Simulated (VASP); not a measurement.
# In3Sb (Immm) in VASP: single point with PBE

Aim: the single point of In3Sb with PBE.

Program: VASP 6.6.1. These are calculated values, not measurements. Logs are shortened: lines on timing, memory, paths and dates and some standing lists are left out, and cuts for length are marked.

### 1 The cell of the first run

The typed cell holds 4 atoms: a = 5.770 Å, b = 5.770 Å, c = 5.770 Å, α = 129.14°, β = 129.17°, γ = 74.76°.

The cell was generated, and may not be a known phase.

### 2 Single point, PBE

Input file INCAR:

```
SYSTEM = In3Sb
ALGO     = Fast           ! electronic algorithm
EDIFF    = 1E-6           ! SCF threshold, eV
ENCUT    = 520            ! plane-wave cutoff, eV
GGA      = PE             ! functional
ISIF     = 2              ! what is computed and relaxed
ISMEAR   = 0              ! smearing method
LASPH    = .TRUE.         ! aspherical terms in the spheres
LCHARG   = .FALSE.        ! write CHGCAR
LREAL    = .FALSE.        ! projectors in reciprocal space
LWAVE    = .FALSE.        ! write WAVECAR
NBANDS   = 30             ! bands
NELM     = 60             ! most SCF steps
PREC     = Accurate       ! precision mode
SIGMA    = 0.1            ! smearing width, eV
```

Input file KPOINTS:

```
k-points
0
G
  14 14 14
  0 0 0
```

Input file POSCAR:

```
In3Sb
1.0
   -2.4780248497      2.4762801298      4.5851320577
    2.4780248497     -2.4762801298      4.5851320577
    2.4780248497      2.4762801298     -4.5851320577
In Sb
3 1
Direct
    0.7500177033      0.2500177033      0.5000000000
    0.2499822967      0.7499822967      0.5000000000
    0.0000000000      0.0000000000      0.0000000000
    0.5000000000      0.5000000000      0.0000000000
```

Potentials or basis: VASP PAW PBE potentials, release 64 (In_d, Sb).

On the command line:

```
$ cat potpaw_PBE.64/In_d/POTCAR potpaw_PBE.64/Sb/POTCAR > POTCAR
$ mpirun -np 1 vasp_std > vasp.out
```

OUTCAR:

```text
SYSTEM = In3Sb
   EDIFF = 1E-6
   ENCUT = 520
   GGA = PE
   ISIF = 2
   ISMEAR = 0
   LASPH = .TRUE.
   LREAL = .FALSE.
   NELM = 60
   PREC = Accurate

 ion  position               nearest neighbor table
   1  0.750  0.250  0.500-   4 3.37   4 3.37   3 3.37   3 3.37   3 3.38   3 3.38   4 3.38   4 3.38
                             2 3.50   2 3.50   2 3.50   2 3.50
   2  0.250  0.750  0.500-   4 3.37   4 3.37   3 3.37   3 3.37   3 3.38   3 3.38   4 3.38   4 3.38
                             1 3.50   1 3.50   1 3.50   1 3.50
   3  0.000  0.000  0.000-   1 3.37   2 3.37   1 3.37   2 3.37   1 3.38   2 3.38   1 3.38   2 3.38
                             4 3.50   4 3.50   4 3.50   4 3.50
   4  0.500  0.500  0.000-   2 3.37   1 3.37   2 3.37   1 3.37   1 3.38   1 3.38   2 3.38   2 3.38
                             3 3.50   3 3.50   3 3.50   3 3.50

  LATTYP: Found a body centered orthorhombic cell.
 ALAT       =     4.9525602596
 B/A-ratio  =     1.0007045729
 C/A-ratio  =     1.8516209061

  Lattice vectors:

 A1 = (   2.4780248497,  -2.4762801298,  -4.5851320577)
 A2 = (  -2.4780248497,   2.4762801298,  -4.5851320577)
 A3 = (   2.4780248497,   2.4762801298,   4.5851320577)

Analysis of symmetry for initial positions (statically):
=====================================================================
 Subroutine PRICEL returns:
 Original cell was already a primitive cell.

 Routine SETGRP: Setting up the symmetry group for a
 body centered orthorhombic supercell.

 Subroutine GETGRP returns: Found  8 space group operations
 (whereof  8 operations were pure point group operations)
 out of a pool of  8 trial point group operations.

The static configuration has the point symmetry D_2h.

Analysis of symmetry for dynamics (positions and initial velocities):
=====================================================================
 Subroutine PRICEL returns:
 Original cell was already a primitive cell.

 Routine SETGRP: Setting up the symmetry group for a
 body centered orthorhombic supercell.

 Subroutine GETGRP returns: Found  8 space group operations
 (whereof  8 operations were pure point group operations)
 out of a pool of  8 trial point group operations.

The dynamic configuration has the point symmetry D_2h.

 Subroutine INISYM returns: Found  8 space group operations
 (whereof  8 operations are pure point group operations),
 and found     1 'primitive' translations

----------------------------------------------------------------------------------------

                                     Primitive cell

  volume of cell :     112.5427

  direct lattice vectors                    reciprocal lattice vectors
    -2.478024850  2.476280130  4.585132058     0.000000000  0.201915766  0.109048113
     2.478024850 -2.476280130  4.585132058     0.201773602  0.000000000  0.109048113
     2.478024850  2.476280130 -4.585132058     0.201773602  0.201915766  0.000000000

  length of vectors
     5.770269181  5.770269181  5.770269181     0.229480866  0.229355788  0.285451508

  position of ions in fractional coordinates (direct lattice)
     0.750017703  0.250017703  0.500000000
     0.249982297  0.749982297  0.500000000
     0.000000000  0.000000000  0.000000000
     0.500000000  0.500000000  0.000000000

  ion indices of the primitive-cell ions
   primitive index   ion index
                 1           1
                 2           2
                 3           3
                 4           4

----------------------------------------------------------------------------------------

 KPOINTS: k-points

Automatic generation of k-mesh.
 Grid dimensions read from file:
 generate k-points for:   14   14   14

 Generating k-lattice:

  Cartesian coordinates                     Fractional coordinates (reciprocal lattice)
     0.000000000  0.014422555  0.007789151     0.071428571  0.000000000  0.000000000
     0.014412400  0.000000000  0.007789151     0.000000000  0.071428571  0.000000000
     0.014412400  0.014422555  0.000000000     0.000000000  0.000000000  0.071428571

  Length of vectors
     0.016391490  0.016382556  0.020389393

  Shift w.r.t. Gamma in fractional coordinates (k-lattice)
     0.000000000  0.000000000  0.000000000

 Subroutine IBZKPT returns following result:
 ===========================================

 Found    428 irreducible k-points:

 Following reciprocal coordinates:
            Coordinates               Weight
  0.000000  0.000000  0.000000      1.000000
  0.071429  0.000000  0.000000      4.000000
  0.142857  0.000000  0.000000      4.000000
  0.214286  0.000000 -0.000000      4.000000
  0.285714  0.000000 -0.000000      4.000000
  0.357143  0.000000 -0.000000      4.000000
[... 16 lines left out ...]
  0.000000  0.142857  0.000000      4.000000
  0.071429  0.142857 -0.000000      8.000000
 [... further k-points ...]
   k-points           NKPTS =    428   k-points in BZ     NKDIM =    428   number of bands    NBANDS=     30
   number of dos      NEDOS =    301   number of ions     NIONS =      4
   total plane-waves  NPLWV = 110592
   dimension x,y,z NGX =    48 NGY =   48 NGZ =   48
   dimension x,y,z NGXF=    96 NGYF=   96 NGZF=   96
   ions per type =               3   1
   NGX,Y,Z   is equivalent  to a cutoff of  13.83, 13.83, 13.83 a.u.
   NGXF,Y,Z  is equivalent  to a cutoff of  27.66, 27.66, 27.66 a.u.
 SYSTEM =  In3Sb
   PREC   = accura    normal or accurate (medium, high low for compatibility)
   ISTART =      0    job   : 0-new  1-cont  2-samecut
   ICHARG =      2    charge: 1-file 2-atom 10-const
   ISPIN  =      1    spin polarized calculation?
   LNONCOLLINEAR =      F non collinear calculations
   LSORBIT =      F    spin-orbit coupling
   LASPH  =      T    aspherical Exc in radial PAW
   ENCUT  =  520.0 eV  38.22 Ry    6.18 a.u.  10.73 10.73 10.73*2*pi/ulx,y,z
   NELM   =     60;   NELMIN=  2; NELMDL= -5     # of ELM steps
   EDIFF  = 0.1E-05   stopping-criterion for ELM
   LREAL  =      F    real-space projection
   EDIFFG = 0.1E-04   stopping-criterion for IOM
   NSW    =      0    number of steps for IOM
   IBRION =     -1    ionic relax: 0-MD 1-quasi-New 2-CG
   NFREE  =      0    steps in history (QN), initial steepest desc. (CG)
   ISIF   =      2    stress and relaxation
   ISYM   =      2    0-nonsym 1-usesym 2-fastsym
   POTIM  = 0.5000    time-step for ionic-motion
   TEBEG  =    0.0;   TEEND  =   0.0 temperature during run
   PSTRESS=    0.0 pullay stress
   NELECT =      44.0000    total number of electrons
   NUPDOWN=      -1.0000    fix difference up-down
   EMIN   =  10.00;   EMAX   =-10.00  energy-range for DOS
   EFERMI =   0.00;   METHOD = LEGACY
   ISMEAR =     0;   SIGMA  =   0.10  broadening in eV -4-tet -1-fermi 0-gaus
   EFERMI_NEDOS =   21; number of points for ismear=-14 and -15
   IALGO  =     68    algorithm
   IMIX   =      4    mixing-type and parameters
     AMIX     =   0.40;   BMIX     =  1.00
     AMIX_MAG =   1.60;   BMIX_MAG =  1.00
  volume/ion in A,a.u.               =      28.14       189.87
  Fermi-wavevector in a.u.,A,eV,Ry     =   1.197071  2.262136 19.496868  1.432979
  Thomas-Fermi vector in A             =   2.332995
   LORBIT       =      0    0 simple, 1 ext, 2 COOP (PROOUT), +10 PAW based schemes
   GGA     = PE    functional components
   LHFCALC =     F    Hartree Fock is set to
   AEXX    =    0.0000 exact exchange contribution
   IVDW    =     0    specifies the selected vdW correction
   LEPSILON=     F    determine dielectric tensor
   LRPA    =     F    only Hartree local field effects (RPA)
 non-spin polarized calculation
 RMM-DIIS sequential band-by-band and
 Gauss-broadening in eV      SIGMA  =   0.10
  energy-cutoff  :      520.00
  volume of cell :      112.54
 maximum number of plane-waves:      3048
 NGX is ok and might be reduce to    48
   NGX = 21   NGY = 21   NGZ = 21

 number of electron      43.9999991 magnetization

 Free energy of the ion-electron system (eV)
  ---------------------------------------------------
  ext. energy  EPLUGINS =         0.00000000
  ---------------------------------------------------
  free energy    TOTEN  =       -11.73277792 eV

  energy without entropy =      -11.72474440  energy(sigma->0) =      -11.72876116

 E-fermi :   7.0511     XC(G=0):  -9.9346

 val. band max:        7.0479338686   @ k =  -0.3571  -0.3571   0.2143
 cond. band min:       7.0546106120   @ k =   0.1429   0.1429   0.0000
 fundamental gap:      0.0066767434
 Fermi energy:         7.0511348032

 k-point     1 :       0.0000    0.0000    0.0000
  band No.  band energies     occupation
      1      -7.6483      2.00000
      2      -7.6001      2.00000
      3      -7.5777      2.00000
      4      -7.5772      2.00000
      5      -7.5525      2.00000
      6      -7.5225      2.00000
[... 22 lines left out ...]
     29      12.5713      0.00000
     30      13.0440      0.00000

 k-point     2 :       0.0714    0.0000    0.0000
  band No.  band energies     occupation
      1      -7.6446      2.00000
      2      -7.5993      2.00000
      3      -7.5821      2.00000
      4      -7.5812      2.00000
      5      -7.5449      2.00000
      6      -7.5303      2.00000
[... 22 lines left out ...]
     29      12.8277      0.00000
     30      13.2881      0.00000

 k-point     3 :       0.1429    0.0000    0.0000
  band No.  band energies     occupation
      1      -7.6336      2.00000
      2      -7.6026      2.00000
      3      -7.5911      2.00000
      4      -7.5801      2.00000
      5      -7.5438      2.00000
      6      -7.5264      2.00000
[... 22 lines left out ...]
     29      13.4747      0.00000
     30      13.9128      0.00000

 k-point     4 :       0.2143    0.0000   -0.0000
  band No.  band energies     occupation
      1      -7.6161      2.00000
      2      -7.6080      2.00000
      3      -7.6032      2.00000
      4      -7.5678      2.00000
      5      -7.5513      2.00000
      6      -7.5099      2.00000
[... 616 lines left out ...]
     29      12.7887      0.00000
     30      13.6752      0.00000

 k-point    23 :       0.0000    0.1429    0.0000
  band No.  band energies     occupation
      1      -7.6336      2.00000
      2      -7.6024      2.00000
      3      -7.5915      2.00000
      4      -7.5800      2.00000
      5      -7.5438      2.00000
      6      -7.5263      2.00000
[... 22 lines left out ...]
     29      13.4730      0.00000
     30      13.9105      0.00000

 k-point    24 :       0.0714    0.1429   -0.0000
  band No.  band energies     occupation
      1      -7.6298      2.00000
      2      -7.6123      2.00000
      3      -7.5947      2.00000
      4      -7.5798      2.00000
      5      -7.5432      2.00000
      6      -7.5275      2.00000
[... 22 lines left out ...]
     29      13.1848      0.00000
     30      13.5366      0.00000

 [... further k-points ...]

------------------------ aborting loop because EDIFF is reached ----------------------------------------

  FORCE on cell =-STRESS in cart. coord.  units (eV):
  Direction    XX          YY          ZZ          XY          YZ          ZX
  --------------------------------------------------------------------------------------
  -------------------------------------------------------------------------------------
  Total       -0.0276438     -0.0192983     -0.0178571      0.0000000      0.0000000      0.0000000
  in kB       -0.3935426     -0.2747336     -0.2542164      0.0000000      0.0000000      0.0000000
  external PRESSURE =      -0.3074975 kB  Pullay stress =       0.0000000 kB

 VOLUME and BASIS-vectors are now :
 -----------------------------------------------------------------------------
  energy-cutoff  :      520.00
  volume of cell :      112.54
      direct lattice vectors                 reciprocal lattice vectors
    -2.478024850  2.476280130  4.585132058     0.000000000  0.201915766  0.109048113
     2.478024850 -2.476280130  4.585132058     0.201773602  0.000000000  0.109048113
     2.478024850  2.476280130 -4.585132058     0.201773602  0.201915766  0.000000000

 POSITION                                       TOTAL-FORCE (eV/Angst)
 -----------------------------------------------------------------------------------
      0.00000      2.47628      2.29273         0.000000     -0.000000     -0.000055
      2.47802      0.00000      2.29240        -0.000000      0.000000      0.000055
      0.00000      0.00000      0.00000        -0.000000      0.000000      0.000000
      0.00000      0.00000      4.58513        -0.000000      0.000000     -0.000000
 -----------------------------------------------------------------------------------
    total drift:                               -0.000000     -0.000000      0.000000

  FREE ENERGIE OF THE ION-ELECTRON SYSTEM (eV)
  ---------------------------------------------------
  free  energy   TOTEN  =       -11.7327779250 eV

  energy  without entropy=      -11.7247444035  energy(sigma->0) =      -11.72876116
```

Run time: 61 min. Hardware: 1 thread of Oxide Virtual Turin-like, shared host; peak memory 1.2 GiB.

Results:

```yaml
Free_energy: -11.7328 eV
Pressure: 0.0 GPa
Band_gap_on_the_k_mesh: zero (bands 22 and 23 overlap by 3.05 eV)
```

Caveat: spin-orbit coupling is left out, which moves the levels of the heavy elements.
